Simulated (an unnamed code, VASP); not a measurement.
# Two plane-wave programs on Tl

```
Tl
1.0
     1.72827    0.99782    8.26317
    -1.72827    0.99782    8.26317
     0.00000   -1.99563    8.26317
Tl
3
Cartesian
  0.0000 0.0000 0.0000
  0.0000 0.0000 19.3016
  0.0000 0.0000 5.4879
```

Alike in both runs: functional PBEsol; k mesh 12 × 12 × 12; occupations gaussian, width 0.1 eV; no spin polarisation.

The unnamed code relaxed the structure, and its values are those at the end. VASP's run is a single point on that final structure, the one shown.

|  | VASP | unnamed code |
| --- | --- | --- |
| version | VASP 6.6.1 | unnamed code |
| potentials or method | VASP PAW PBE potentials, release 64 (Tl_d) | scalar-relativistic, plane waves, PAW |
| plane-wave cutoff (eV) | 520 | 420 |
| valence electrons in the cell | 39 | 39 |

|  | VASP | unnamed code | unnamed code less VASP |
| --- | --- | --- | --- |
| gap on the k mesh at the Fermi level (eV) | none | none | - |
| pressure (GPa) | -0.1 | 0.0 | +0.06 |

VASP's potentials were made for PBE, not for PBEsol. A gap of «none» marks a metal or a gap that the smearing closes. The functional is the same, so the differences come from potentials, cutoffs and numerics.

Neither program's run includes spin-orbit coupling.

Cost of the runs:

- unnamed code: 38 s of wall time on 1 thread of an Arm Neoverse V2, started by `dft run input.yaml --threads 1 --pin off --max-ram 2560MiB --backend cpu --events-out ev --progress --plain --runs-dir out`.

Each run was timed once on a host shared with other jobs, which can slow it. The unnamed code's time covers its whole relaxation, of 3 steps. The unnamed code was a development build. These times show the scale of the cost.
